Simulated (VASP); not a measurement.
B2N3O: relaxation of cell and atoms with PBE

The system is B2N3O.

```
B N O
1.0
     3.55492    0.00000    0.00000
    -1.77746    3.07865    0.00000
     0.00000    0.00000    6.13628
B N O
2 3 1
Direct
  0.00000 0.00000 0.76354
  0.00000 0.00000 0.23646
  0.33333 0.66667 0.07391
  0.66667 0.33333 0.92609
  0.00000 0.00000 0.50000
  0.00000 0.00000 0.00000
```

The cell was generated, and may not be a known phase.

* Program: VASP 6.6.1
* Task: relaxation of cell and atoms
* Functional: PBE
* Potentials or basis: VASP PAW PBE potentials, release 64 (B, N, O)
* Cutoff: 600 eV
* k mesh: 6 × 6 × 4
* Occupations: gaussian, width 0.1 eV
* Spin: no spin polarisation
* Dipole correction: no
* Further INCAR settings: ALGO = Normal; EDIFF = 1e-07; IBRION = 2; EDIFFG = -0.04; NSW = 90; ISIF = 3

The relaxed volume is 11.45 Å³/atom and the relaxed cell is a = 3.905 Å, b = 3.905 Å, c = 5.201 Å, α = 90.00°, β = 90.00°, γ = 120.00°. The space group after relaxing (to 0.1 Å) is P-3m1 (No. 164) and the pressure after relaxing is 0.3 GPa. The largest force after relaxing is 0.031 eV/Å. The band gap on the k mesh is zero (an odd number of electrons rules out a gap without spin polarisation).

Forces on the atoms (eV/Å):
```
B    0.000  0.000  0.003
B    0.000  0.000 -0.003
N    0.000  0.000 -0.031
N    0.000  0.000  0.031
N    0.000  0.000  0.000
O    0.000  0.000  0.000
```

Stress tensor (GPa, compression positive):
```
0.31 0.00 0.00
0.00 0.31 0.00
0.00 0.00 0.22
```

Final structure:
```xyz
6
Lattice="3.9047 0.0000 0.0000 -1.9524 3.3816 0.0000 0.0000 0.0000 5.2009" Properties=species:S:1:pos:R:3 pbc="T T T"
B     0.0000    0.0000    3.9002
B     0.0000    0.0000    1.3007
N     0.0000    2.2544    0.1302
N     1.9524    1.1272    5.0707
N     0.0000    0.0000    2.6004
O     0.0000    0.0000    0.0000
```

Levels at points of the mesh, in eV from the Fermi level:
```csv
k point,band 10,band 11,band 12,band 13,band 14,band 15,band 16,band 17
"(0.00, 0.00, 0.00)",-2.93,-2.74,-2.74,-1.86,0.54,2.35,2.39,2.39
"(0.50, 0.00, 0.00)",-2.96,-2.69,-1.24,-1.01,-0.51,1.29,1.37,2.48
"(0.00, 0.00, 0.50)",-3.57,-2.89,-2.89,-2.18,0.56,2.38,2.38,5.42
"(0.50, 0.00, 0.50)",-3.75,-1.50,-1.04,-0.68,-0.67,1.35,1.75,4.12
```

It took 7.7 min on 1 thread of Intel(R) Xeon(R) Platinum 8259CL CPU @ 2.50GHz (Skylake/Cascade Lake), with other jobs on the host, peak memory 0.21 GiB.

Caveat: a cell axis changed by over 15 % at a fixed basis, so the end point is rough; an odd number of electrons without spin polarisation forces a metal; a magnetic or distorted state may lie lower.
